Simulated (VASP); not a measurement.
# LiNbO3 (R3) in VASP: single point with PBE

Aim: the single point of LiNbO3 with PBE.

All numbers are computed with VASP 6.6.1; they aren't measurements. Logs are shortened: lines on timing, memory, paths and dates and some standing lists are left out, and cuts for length are marked.

## 1. The cell of the first run

The structure is trigonal, space group R3 (No. 146). The conventional cell has a = 5.190 Å, b = 5.190 Å, c = 27.133 Å, α = 90.00°, β = 90.00°, γ = 120.00°. Within 2.8 Å of Li (site symmetry 3) lie 6 O at 2.08 to 2.27 Å. Within 2.8 Å of Li (site symmetry 3) lie 6 O at 2.08 to 2.27 Å. Within 2.8 Å of Li (site symmetry 3) lie 6 O at 2.08 to 2.27 Å. Within 2.8 Å of Li (site symmetry 3) lie 6 O at 2.06 to 2.08 Å and 1 Nb at 2.77 Å. Within 2.5 Å of Nb (site symmetry 3) lie 6 O at 1.88 to 2.16 Å. Within 2.5 Å of Nb (site symmetry 3) lie 6 O at 1.88 to 2.16 Å. Nb (site symmetry 3) has 6 O at 1.76 to 2.16 Å within 2.3 Å. Nb (site symmetry 3) has 6 O at 1.88 to 2.16 Å within 2.5 Å.

## 2. Single point, PBE (the distance across one plane changed)

Input file INCAR:

```
SYSTEM = LiNbO3
ALGO = Normal
EDIFF = 1E-6
ENCUT = 520
GGA = PE
ISIF = 2
ISMEAR = 0
ISYM = 0
LASPH = .True.
LCHARG = .False.
LREAL = Auto
LWAVE = .False.
NBANDS = 84
NELM = 100
PREC = Accurate
SIGMA = 0.05
```

Input file KPOINTS:

```
k-points
0
Gamma
  5 5 3
  0 0 0
```

Input file POSCAR:

```
LiNbO3
1.0
   -5.1896854048      0.0000000000      0.0000000000
   -2.5948427024     -4.4943993982      0.0000000000
   -2.5948427024     -1.4981331327      9.0443622691
Li Nb O
4 4 12
Direct
    0.3522779704      0.3522779704      0.6454660889
    0.8578062761      0.8578062761      0.1288811717
    0.1050421232      0.1050421232      0.3871736303
    0.5995138175      0.5995138175      0.9037585476
    0.4975459153      0.4975459153      0.2096622540
    0.9920176096      0.9920176096      0.7262471713
    0.2392534567      0.2392534567      0.9845396299
    0.7447817624      0.7447817624      0.4679547127
    0.2543427718      0.6174422496      0.8235501735
    0.7598710776      0.1229705554      0.3069652562
    0.0069648051      0.2543427718      0.8235501735
    0.5124931109      0.7598710776      0.3069652562
    0.6174422496      0.0069648051      0.8235501735
    0.1229705554      0.5124931109      0.3069652562
    0.5126352304      0.2652572637      0.0486727976
    0.0071069247      0.7597289580      0.5652577148
    0.2652572637      0.8757347082      0.0486727976
    0.7597289580      0.3702064025      0.5652577148
    0.8757347082      0.5126352304      0.0486727976
    0.3702064025      0.0071069247      0.5652577148
```

Potentials or basis: VASP PAW PBE potentials, release 64 (Li_sv, Nb_sv, O).

The run is started by

```console
> cat potpaw_PBE.64/Li_sv/POTCAR potpaw_PBE.64/Nb_sv/POTCAR potpaw_PBE.64/O/POTCAR > POTCAR
> mpirun -np 1 vasp_std > vasp.out
```

OUTCAR:

```text
SYSTEM = LiNbO3
   EDIFF = 1E-6
   ENCUT = 520
   GGA = PE
   ISIF = 2
   ISMEAR = 0
   ISYM = 0
   LASPH = .True.
   LREAL = Auto
   NELM = 100
   PREC = Accurate

 ion  position               nearest neighbor table
   1  0.352  0.352  0.645-  18 2.08  16 2.08  20 2.08   9 2.27  13 2.27  11 2.27
   2  0.858  0.858  0.129-  17 2.08  15 2.08  19 2.08  12 2.27  14 2.27  10 2.27
   3  0.105  0.105  0.387-  10 2.08  12 2.08  14 2.08  16 2.27  18 2.27  20 2.27
   4  0.600  0.600  0.904-  19 2.06  17 2.06  15 2.06  13 2.08  11 2.08   9 2.08   5 2.77
   5  0.498  0.498  0.210-  14 1.88  10 1.88  12 1.88  15 2.16  19 2.16  17 2.16   4 2.77
   6  0.992  0.992  0.726-  11 1.88   9 1.88  13 1.88  20 2.16  18 2.16  16 2.16
   7  0.239  0.239  0.985-  15 1.76  19 1.76  17 1.76  13 2.16  11 2.16   9 2.16
   8  0.745  0.745  0.468-  18 1.88  20 1.88  16 1.88  12 2.16  14 2.16  10 2.16
   9  0.254  0.617  0.824-   6 1.88   4 2.08   7 2.16   1 2.27
  10  0.760  0.123  0.307-   5 1.88   3 2.08   8 2.16   2 2.27
  11  0.007  0.254  0.824-   6 1.88   4 2.08   7 2.16   1 2.27
  12  0.512  0.760  0.307-   5 1.88   3 2.08   8 2.16   2 2.27
  13  0.617  0.007  0.824-   6 1.88   4 2.08   7 2.16   1 2.27
  14  0.123  0.512  0.307-   5 1.88   3 2.08   8 2.16   2 2.27
  15  0.513  0.265  0.049-   7 1.76   4 2.06   2 2.08   5 2.16
  16  0.007  0.760  0.565-   8 1.88   1 2.08   6 2.16   3 2.27
  17  0.265  0.876  0.049-   7 1.76   4 2.06   2 2.08   5 2.16
  18  0.760  0.370  0.565-   8 1.88   1 2.08   6 2.16   3 2.27
  19  0.876  0.513  0.049-   7 1.76   4 2.06   2 2.08   5 2.16
  20  0.370  0.007  0.565-   8 1.88   1 2.08   6 2.16   3 2.27

IMPORTANT INFORMATION: All symmetrisations will be switched off!
NOSYMM: (Re-)initialisation of all symmetry stuff for point group C_1.

----------------------------------------------------------------------------------------

                                     Primitive cell

  volume of cell :     210.9554

  direct lattice vectors                    reciprocal lattice vectors
    -5.189685405  0.000000000  0.000000000    -0.192689907  0.111249570 -0.036855372
    -2.594842702 -4.494399398  0.000000000     0.000000000 -0.222499140 -0.036855372
    -2.594842702 -1.498133133  9.044362269     0.000000000  0.000000000  0.110566115

  length of vectors
     5.189685405  5.189685405  9.527754215     0.225530897  0.225530897  0.110566115

  position of ions in fractional coordinates (direct lattice)
     0.352277970  0.352277970  0.645466089
     0.857806276  0.857806276  0.128881172
     0.105042123  0.105042123  0.387173630
     0.599513817  0.599513817  0.903758548
     0.497545915  0.497545915  0.209662254
     0.992017610  0.992017610  0.726247171
[... 12 lines left out ...]
     0.875734708  0.512635230  0.048672798
     0.370206403  0.007106925  0.565257715

  ion indices of the primitive-cell ions
   primitive index   ion index
                 1           1
                 2           2
[... 125 lines left out ...]
   EMIN   =  10.00;   EMAX   =-10.00  energy-range for DOS
   EFERMI =   0.00;   METHOD = LEGACY
   ISMEAR =     0;   SIGMA  =   0.05  broadening in eV -4-tet -1-fermi 0-gaus
   EFERMI_NEDOS =   21; number of points for ismear=-14 and -15
   IALGO  =     38    algorithm
   IMIX   =      4    mixing-type and parameters
     AMIX     =   0.40;   BMIX     =  1.00
     AMIX_MAG =   1.60;   BMIX_MAG =  1.00
  volume/ion in A,a.u.               =      10.55        71.18
  Fermi-wavevector in a.u.,A,eV,Ry     =   1.414244  2.672533 27.212812  2.000085
  Thomas-Fermi vector in A             =   2.535806
   LORBIT       =      0    0 simple, 1 ext, 2 COOP (PROOUT), +10 PAW based schemes
   GGA     = PE    functional components
   LHFCALC =     F    Hartree Fock is set to
   AEXX    =    0.0000 exact exchange contribution
   IVDW    =     0    specifies the selected vdW correction
   LEPSILON=     F    determine dielectric tensor
   LRPA    =     F    only Hartree local field effects (RPA)
 non-spin polarized calculation
 Gauss-broadening in eV      SIGMA  =   0.05
  energy-cutoff  :      520.00
  volume of cell :      210.96
 maximum number of plane-waves:      5739
   NGX = 19   NGY = 19   NGZ = 35

 number of electron     135.9999994 magnetization

 Free energy of the ion-electron system (eV)
  ---------------------------------------------------
  ext. energy  EPLUGINS =         0.00000000
  ---------------------------------------------------
  free energy    TOTEN  =      -158.73302431 eV

  energy without entropy =     -158.73302431  energy(sigma->0) =     -158.73302431

 E-fermi :   4.3106     XC(G=0): -10.8318

 val. band max:        3.9074934449   @ k =   0.0000   0.0000   0.3333
 cond. band min:       7.2123346540   @ k =  -0.4000   0.4000  -0.0000
 fundamental gap:      3.3048412090
 Fermi energy:         4.3105897811

 k-point     1 :       0.0000    0.0000    0.0000
  band No.  band energies     occupation
      1     -50.8774      2.00000
      2     -50.5262      2.00000
      3     -50.1546      2.00000
      4     -50.0748      2.00000
      5     -39.4521      2.00000
      6     -39.1918      2.00000
[... 1981 lines left out ...]
     79       9.2420      0.00000
     80       9.3080      0.00000

 [... further k-points ...]

 [bands above 80 left out]

------------------------ aborting loop because EDIFF is reached ----------------------------------------

  FORCE on cell =-STRESS in cart. coord.  units (eV):
  Direction    XX          YY          ZZ          XY          YZ          ZX
  --------------------------------------------------------------------------------------
  -------------------------------------------------------------------------------------
  Total       10.6254144     10.6294427     10.7727437     -0.0045313      0.0007383     -0.0007440
  in kB       80.6985655     80.7291599     81.8175113     -0.0344145      0.0056076     -0.0056504
  external PRESSURE =      81.0817456 kB  Pullay stress =       0.0000000 kB

 VOLUME and BASIS-vectors are now :
 -----------------------------------------------------------------------------
  energy-cutoff  :      520.00
  volume of cell :      210.96
      direct lattice vectors                 reciprocal lattice vectors
    -5.189685405  0.000000000  0.000000000    -0.192689907  0.111249570 -0.036855372
    -2.594842702 -4.494399398  0.000000000     0.000000000 -0.222499140 -0.036855372
    -2.594842702 -1.498133133  9.044362269     0.000000000  0.000000000  0.110566115

 POSITION                                       TOTAL-FORCE (eV/Angst)
 -----------------------------------------------------------------------------------
     -4.41720     -2.55027      5.83783        -0.000072      0.000513      0.155904
     -7.01204     -4.04841      1.16565        -0.001076      0.000411      0.022786
     -1.82236     -1.05214      3.50174        -0.002300     -0.000974      0.283436
     -7.01204     -4.04841      8.17392         0.000167      0.000006     -0.877119
     -4.41720     -2.55027      1.89626        -0.000545      0.000303      1.071746
     -9.60689     -5.54654      6.56844         0.000741      0.000195      0.678472
[... 12 lines left out ...]
     -6.00129     -2.37691      0.44021         2.421447     -3.163143      2.662441
     -3.40645     -0.87877      5.11240        -0.199932      0.145606     -0.378196
 -----------------------------------------------------------------------------------
    total drift:                               -0.003854     -0.010005     -0.002702

  FREE ENERGIE OF THE ION-ELECTRON SYSTEM (eV)
  ---------------------------------------------------
  free  energy   TOTEN  =      -158.7330243127 eV

  energy  without entropy=     -158.7330243127  energy(sigma->0) =     -158.73302431
```

OSZICAR:

```text
N       E                     dE             d eps       ncg     rms          rms(c)
DAV:   1     0.162520325784E+04    0.16252E+04   -0.73235E+04  6384   0.172E+03
DAV:   2    -0.211853224477E+02   -0.16464E+04   -0.15894E+04  7864   0.620E+02
DAV:   3    -0.180510344625E+03   -0.15933E+03   -0.15799E+03  9160   0.178E+02
DAV:   4    -0.193489939080E+03   -0.12980E+02   -0.12949E+02 11960   0.455E+01
DAV:   5    -0.194399257537E+03   -0.90932E+00   -0.90876E+00  9944   0.859E+00    0.401E+01
DAV:   6    -0.158650264939E+03    0.35749E+02   -0.17868E+02  8856   0.581E+01    0.139E+01
DAV:   7    -0.158641999777E+03    0.82652E-02   -0.17511E+01 10080   0.180E+01    0.792E+00
DAV:   8    -0.158723573712E+03   -0.81574E-01   -0.18540E+00 10336   0.677E+00    0.294E+00
DAV:   9    -0.158727900133E+03   -0.43264E-02   -0.40536E-01  9240   0.343E+00    0.116E+00
DAV:  10    -0.158729278093E+03   -0.13780E-02   -0.57403E-02  9264   0.135E+00    0.462E-01
DAV:  11    -0.158732638811E+03   -0.33607E-02   -0.13650E-02  9216   0.534E-01    0.152E-01
DAV:  12    -0.158732872007E+03   -0.23320E-03   -0.17515E-03 11008   0.196E-01    0.833E-02
DAV:  13    -0.158733010496E+03   -0.13849E-03   -0.38290E-04  7880   0.877E-02    0.238E-02
DAV:  14    -0.158733019800E+03   -0.93043E-05   -0.82514E-05 10544   0.516E-02    0.211E-02
DAV:  15    -0.158733024183E+03   -0.43831E-05   -0.22772E-05  8648   0.207E-02    0.104E-02
DAV:  16    -0.158733024313E+03   -0.12957E-06   -0.31430E-06  5744   0.110E-02
   1 F= -.15873302E+03 E0= -.15873302E+03  d E =-.448790E-31
```

Wall time 17 min (1 thread of AMD EPYC 9R45 (Zen 5), shared host); peak memory 0.55 GiB.

Results:

- Free energy: -158.7330 eV
- Largest force: 5.812 eV/Å
- Band gap on the k mesh: 3.30 eV

Forces on the atoms (eV/Å):
```
Li   0.000  0.001  0.156
Li  -0.001  0.000  0.023
Li  -0.002 -0.001  0.283
Li   0.000  0.000 -0.877
Nb  -0.001  0.000  1.072
Nb   0.001  0.000  0.678
Nb  -0.001  0.000 -5.812
Nb   0.000  0.000  0.944
O    0.091 -0.410 -0.805
O   -0.042 -0.170 -0.300
O    0.312  0.287 -0.809
O    0.170  0.048 -0.303
O   -0.405  0.124 -0.805
O   -0.126  0.124 -0.300
O   -3.950 -0.517  2.662
O    0.227  0.099 -0.380
O    1.529  3.679  2.664
O   -0.025 -0.248 -0.378
O    2.421 -3.163  2.662
O   -0.200  0.146 -0.378
```

Levels at points of the mesh, in eV from the valence-band top:
```tsv
k point	band 64	band 65	band 66	band 67	band 68	band 69	band 70	band 71	band 72	band 73
(0.00, 0.00, 0.00)	-0.50	-0.50	-0.41	-0.03	-0.03	3.51	3.51	3.80	4.32	4.46
```

Caveat: the cell differs from its parent crystal (the distance across one plane changed); the cutoff is under 1.25 times the usual one of these potentials, so pressure, stress and relaxed cells hold a basis-set (Pulay) error; forces of over 1 eV/Å act on the atoms, so gaps and moduli don't describe the material at rest.
